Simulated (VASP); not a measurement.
# PtS2 in VASP: single point with revPBE+D3(BJ)

Aim: the single point of PtS2 with revPBE+D3(BJ).

Program: VASP 6.6.1. These are calculated values, not measurements. Logs are shortened: lines on timing, memory, paths and dates and some standing lists are left out, and cuts for length are marked.

## 1. The cell of the first run

The cell holds a sheet with vacuum, 3 atoms: a = 3.524 Å, b = 3.524 Å, c = 28.720 Å, α = 90.00°, β = 90.00°, γ = 120.00°.

## 2. Single point, revPBE+D3(BJ)

Input file INCAR:

```
PREC = Accurate
ENCUT = 400
EDIFF = 1E-6
ISMEAR = 0
SIGMA = 0.03
LREAL = F
LASPH = T
NELM = 120
ALGO = Normal
ISIF = 2
LWAVE = F
LCHARG = T
LDIPOL = T
IDIPOL = 3
DIPOL = 0.5 0.5 0.287
GGA = RE
IVDW = 12
LELF = T
LVHAR = T
LVACPOTAV = T
NBANDS = 18
GGA_COMPAT = F
NELMDL = -8
```

Input file KPOINTS:

```
Automatic mesh
0
Gamma
  12 12 1
```

Input file POSCAR:

```
PtS2
1.0
    3.5244171618      0.0000000000      0.0000000000
   -1.7622085809      3.0522347956      0.0000000000
    0.0000000000      0.0000000000     28.7200000024
S Pt
2 1
Direct
    0.3333333333      0.6666666667      0.2428629208
    0.6666666667      0.3333333333      0.3302568563
    0.0000000000      0.0000000000      0.2865598886
```

Potentials or basis: VASP PAW PBE potentials, release 64 (S, Pt).

Command:

```bash
$ cat potpaw_PBE.64/S/POTCAR potpaw_PBE.64/Pt/POTCAR > POTCAR
$ mpirun -np 1 vasp_std > vasp.out
```

OUTCAR:

```text
PREC = Accurate
   ENCUT = 400
   EDIFF = 1E-6
   ISMEAR = 0
   LREAL = F
   LASPH = T
   NELM = 120
   ISIF = 2
   GGA = RE
   IVDW = 12
   NELMDL = -8
 IVDW          = 12

 ion  position               nearest neighbor table
   1  0.333  0.667  0.243-   3 2.39   3 2.39   3 2.39
   2  0.667  0.333  0.330-   3 2.39   3 2.39   3 2.39
   3  0.000  0.000  0.287-   2 2.39   2 2.39   2 2.39   1 2.39   1 2.39   1 2.39

  LATTYP: Found a hexagonal cell.
 ALAT       =     3.5244171618
 C/A-ratio  =     8.1488650985

  Lattice vectors:

 A1 = (   3.5244171618,   0.0000000000,   0.0000000000)
 A2 = (  -1.7622085809,   3.0522347956,   0.0000000000)
 A3 = (   0.0000000000,   0.0000000000,  28.7200000024)

Analysis of symmetry for initial positions (statically):
=====================================================================
 Subroutine PRICEL returns:
 Original cell was already a primitive cell.

 Routine SETGRP: Setting up the symmetry group for a
 hexagonal supercell.

 Subroutine GETGRP returns: Found 12 space group operations
 (whereof  6 operations were pure point group operations)
 out of a pool of 24 trial point group operations.

The static configuration has the point symmetry C_3v.
 The point group associated with its full space group is D_3d.

Analysis of symmetry for dynamics (positions and initial velocities):
=====================================================================
 Subroutine PRICEL returns:
 Original cell was already a primitive cell.

 Routine SETGRP: Setting up the symmetry group for a
 hexagonal supercell.

 Subroutine GETGRP returns: Found 12 space group operations
 (whereof  6 operations were pure point group operations)
 out of a pool of 24 trial point group operations.

The dynamic configuration has the point symmetry C_3v.
 The point group associated with its full space group is D_3d.

 Subroutine INISYM returns: Found 12 space group operations
 (whereof  6 operations are pure point group operations),
 and found     1 'primitive' translations

----------------------------------------------------------------------------------------

                                     Primitive cell

  volume of cell :     308.9511

  direct lattice vectors                    reciprocal lattice vectors
     3.524417162  0.000000000  0.000000000     0.283734857  0.163814396  0.000000000
    -1.762208581  3.052234796  0.000000000     0.000000000  0.327628792  0.000000000
     0.000000000  0.000000000 28.720000002     0.000000000  0.000000000  0.034818942

  length of vectors
     3.524417162  3.524417162 28.720000002     0.327628792  0.327628792  0.034818942

  position of ions in fractional coordinates (direct lattice)
     0.333333333  0.666666667  0.242862921
     0.666666667  0.333333333  0.330256856
     0.000000000  0.000000000  0.286559889

  ion indices of the primitive-cell ions
   primitive index   ion index
                 1           1
                 2           2
                 3           3

----------------------------------------------------------------------------------------

 KPOINTS: Automatic mesh

Automatic generation of k-mesh.
 Grid dimensions read from file:
 generate k-points for:   12   12    1

 Generating k-lattice:

  Cartesian coordinates                     Fractional coordinates (reciprocal lattice)
     0.023644571  0.013651200  0.000000000     0.083333333  0.000000000  0.000000000
     0.000000000  0.027302399  0.000000000     0.000000000  0.083333333  0.000000000
     0.000000000  0.000000000  0.034818942     0.000000000  0.000000000  1.000000000

  Length of vectors
     0.027302399  0.027302399  0.034818942

  Shift w.r.t. Gamma in fractional coordinates (k-lattice)
     0.000000000  0.000000000  0.000000000

 Subroutine IBZKPT returns following result:
 ===========================================

 Found     19 irreducible k-points:

 Following reciprocal coordinates:
            Coordinates               Weight
  0.000000  0.000000  0.000000      1.000000
  0.083333 -0.000000  0.000000      6.000000
  0.166667 -0.000000  0.000000      6.000000
  0.250000 -0.000000  0.000000      6.000000
  0.333333  0.000000  0.000000      6.000000
  0.416667 -0.000000  0.000000      6.000000
[... 11 lines left out ...]
  0.333333  0.250000  0.000000     12.000000
  0.333333  0.333333  0.000000      2.000000
   k-points           NKPTS =     19   k-points in BZ     NKDIM =     19   number of bands    NBANDS=     18
   number of dos      NEDOS =    301   number of ions     NIONS =      3
   total plane-waves  NPLWV = 110592
   dimension x,y,z NGX =    24 NGY =   24 NGZ =  192
   dimension x,y,z NGXF=    48 NGYF=   48 NGZF=  384
   ions per type =               2   1
   NGX,Y,Z   is equivalent  to a cutoff of  11.32, 11.32, 11.11 a.u.
   NGXF,Y,Z  is equivalent  to a cutoff of  22.64, 22.64, 22.23 a.u.
 SYSTEM =  unknown system
   PREC   = accura    normal or accurate (medium, high low for compatibility)
   ISTART =      0    job   : 0-new  1-cont  2-samecut
   ICHARG =      2    charge: 1-file 2-atom 10-const
   ISPIN  =      1    spin polarized calculation?
   LNONCOLLINEAR =      F non collinear calculations
   LSORBIT =      F    spin-orbit coupling
   LASPH  =      T    aspherical Exc in radial PAW
   ENCUT  =  400.0 eV  29.40 Ry    5.42 a.u.   5.75  5.75 46.84*2*pi/ulx,y,z
   NELM   =    120;   NELMIN=  2; NELMDL= -8     # of ELM steps
   EDIFF  = 0.1E-05   stopping-criterion for ELM
   LREAL  =      F    real-space projection
   EDIFFG = 0.1E-04   stopping-criterion for IOM
   NSW    =      0    number of steps for IOM
   IBRION =     -1    ionic relax: 0-MD 1-quasi-New 2-CG
   NFREE  =      0    steps in history (QN), initial steepest desc. (CG)
   ISIF   =      2    stress and relaxation
   ISYM   =      2    0-nonsym 1-usesym 2-fastsym
   POTIM  = 0.5000    time-step for ionic-motion
   TEBEG  =    0.0;   TEEND  =   0.0 temperature during run
   PSTRESS=    0.0 pullay stress
   NELECT =      22.0000    total number of electrons
   NUPDOWN=      -1.0000    fix difference up-down
   EMIN   =  10.00;   EMAX   =-10.00  energy-range for DOS
   EFERMI =   0.00;   METHOD = LEGACY
   ISMEAR =     0;   SIGMA  =   0.03  broadening in eV -4-tet -1-fermi 0-gaus
   EFERMI_NEDOS =   21; number of points for ismear=-14 and -15
   IALGO  =     38    algorithm
   IMIX   =      4    mixing-type and parameters
     AMIX     =   0.40;   BMIX     =  1.00
     AMIX_MAG =   1.60;   BMIX_MAG =  1.00
  volume/ion in A,a.u.               =     102.98       694.97
  Fermi-wavevector in a.u.,A,eV,Ry     =   0.678556  1.282285  6.264647  0.460439
  Thomas-Fermi vector in A             =   1.756495
   LORBIT       =      0    0 simple, 1 ext, 2 COOP (PROOUT), +10 PAW based schemes
   GGA     = RE    functional components
   LHFCALC =     F    Hartree Fock is set to
   AEXX    =    0.0000 exact exchange contribution
   IVDW    =    12    specifies the selected vdW correction
   LEPSILON=     F    determine dielectric tensor
   LRPA    =     F    only Hartree local field effects (RPA)
 non-spin polarized calculation
 Gauss-broadening in eV      SIGMA  =   0.03
  energy-cutoff  :      400.00
  volume of cell :      308.95
 maximum number of plane-waves:      5664
 NGX is ok and might be reduce to    24

 dipolmoment           0.000000      0.000000     -0.000000 electrons x Angstroem

 number of electron      21.9999997 magnetization

 dipolmoment           0.000000      0.000000      0.000000 electrons x Angstroem

 Free energy of the ion-electron system (eV)
  ---------------------------------------------------
  ext. energy  EPLUGINS =         0.00000000
  ---------------------------------------------------
  free energy    TOTEN  =       -14.41330807 eV

  energy without entropy =      -14.41330807  energy(sigma->0) =      -14.41330807

 E-fermi :  -3.9317     XC(G=0):  -2.3223

 val. band max:       -4.0835362498   @ k =   0.0833   0.0833   0.0000
 cond. band min:      -2.2154389999   @ k =   0.2500  -0.0000   0.0000
 fundamental gap:      1.8680972500
 Fermi energy:        -3.9316991645

 k-point     1 :       0.0000    0.0000    0.0000
  band No.  band energies     occupation
      1     -18.1124      2.00000
      2     -15.9523      2.00000
      3      -9.5820      2.00000
      4      -9.5820      2.00000
      5      -9.3909      2.00000
      6      -6.9539      2.00000
[... 10 lines left out ...]
     17       2.1871      0.00000
     18       2.6008      0.00000

 k-point     2 :       0.0833   -0.0000    0.0000
  band No.  band energies     occupation
      1     -18.0242      2.00000
      2     -15.9686      2.00000
      3      -9.5817      2.00000
      4      -9.5280      2.00000
      5      -9.3079      2.00000
      6      -7.0876      2.00000
[... 10 lines left out ...]
     17       2.5108      0.00000
     18       2.7761      0.00000

 k-point     3 :       0.1667   -0.0000    0.0000
  band No.  band energies     occupation
      1     -17.7703      2.00000
      2     -16.0135      2.00000
      3      -9.5591      2.00000
      4      -9.3852      2.00000
      5      -9.0706      2.00000
      6      -7.5338      2.00000
[... 10 lines left out ...]
     17       2.9619      0.00000
     18       3.0357      0.00000

 k-point     4 :       0.2500   -0.0000    0.0000
  band No.  band energies     occupation
      1     -17.3877      2.00000
      2     -16.0742      2.00000
      3      -9.5037      2.00000
      4      -9.2146      2.00000
      5      -8.7753      2.00000
      6      -8.1590      2.00000
[... 270 lines left out ...]
      4      -9.1912      2.00000
      5      -8.6128      2.00000
      6      -7.8588      2.00000
[... 10 lines left out ...]
     17       5.2225      0.00000
     18       5.2279      0.00000

 k-point    18 :       0.3333    0.2500    0.0000
  band No.  band energies     occupation
      1     -16.2653      2.00000
      2     -16.1737      2.00000
      3      -9.7733      2.00000
      4      -9.2275      2.00000
      5      -8.7370      2.00000
      6      -7.6610      2.00000
[... 10 lines left out ...]
     17       5.3990      0.00000
     18       5.8364      0.00000

 k-point    19 :       0.3333    0.3333    0.0000
  band No.  band energies     occupation
      1     -16.1843      2.00000
      2     -16.1843      2.00000
      3      -9.4203      2.00000
      4      -9.2447      2.00000
      5      -9.2447      2.00000
      6      -7.5540      2.00000
[... 10 lines left out ...]
     17       5.5016      0.00000
     18       5.6277      0.00000

------------------------ aborting loop because EDIFF is reached ----------------------------------------

 Edisp (eV)   -1.71030

 E8    (eV) :    -1.1980

  FORCE on cell =-STRESS in cart. coord.  units (eV):
  Direction    XX          YY          ZZ          XY          YZ          ZX
  --------------------------------------------------------------------------------------
  -------------------------------------------------------------------------------------
  Total      -0.21128    -0.21128    -0.14726     0.00000     0.00000    -0.00000
  in kB      -1.09568    -1.09568    -0.76368     0.00000     0.00000    -0.00000
  external pressure =       -0.99 kB  Pullay stress =        0.00 kB

 VOLUME and BASIS-vectors are now :
 -----------------------------------------------------------------------------
  energy-cutoff  :      400.00
  volume of cell :      308.95
      direct lattice vectors                 reciprocal lattice vectors
     3.524417162  0.000000000  0.000000000     0.283734857  0.163814396  0.000000000
    -1.762208581  3.052234796  0.000000000     0.000000000  0.327628792  0.000000000
     0.000000000  0.000000000 28.720000002     0.000000000  0.000000000  0.034818942

 POSITION                                       TOTAL-FORCE (eV/Angst)
 -----------------------------------------------------------------------------------
     -0.00000      2.03482      6.97502         0.000000      0.000000      0.047417
      1.76221      1.01741      9.48498        -0.000000      0.000000     -0.047417
      0.00000      0.00000      8.23000         0.000000      0.000000      0.000000
 -----------------------------------------------------------------------------------
    total drift:                                0.000000      0.000000      0.000020

  FREE ENERGIE OF THE ION-ELECTRON SYSTEM (eV)
  ---------------------------------------------------
  free  energy   TOTEN  =       -16.1236097231 eV

  energy  without entropy=      -16.1236097231  energy(sigma->0) =      -16.12360972

 vacuum level on the upper side and lower side of the slab         2.158         2.158
```

Wall time 2.5 min (1 thread of Intel Xeon (Emerald Rapids), shared host); peak memory 0.35 GiB.

What came out:

- Free energy: -16.1236 eV
- Largest force: 0.047 eV/Å
- Band gap on the k mesh: 1.87 eV (least direct gap 2.03 eV)
- Dispersion energy per atom: -0.570 eV

Forces in eV/Å, atoms in the order of the input:
```
S    0.000  0.000  0.047
S    0.000  0.000 -0.047
Pt   0.000  0.000  0.000
```

Caveat: the PAW data sets were made with another functional, which shifts forces and pressure a little; spin-orbit coupling is left out, which moves the levels of the heavy elements.
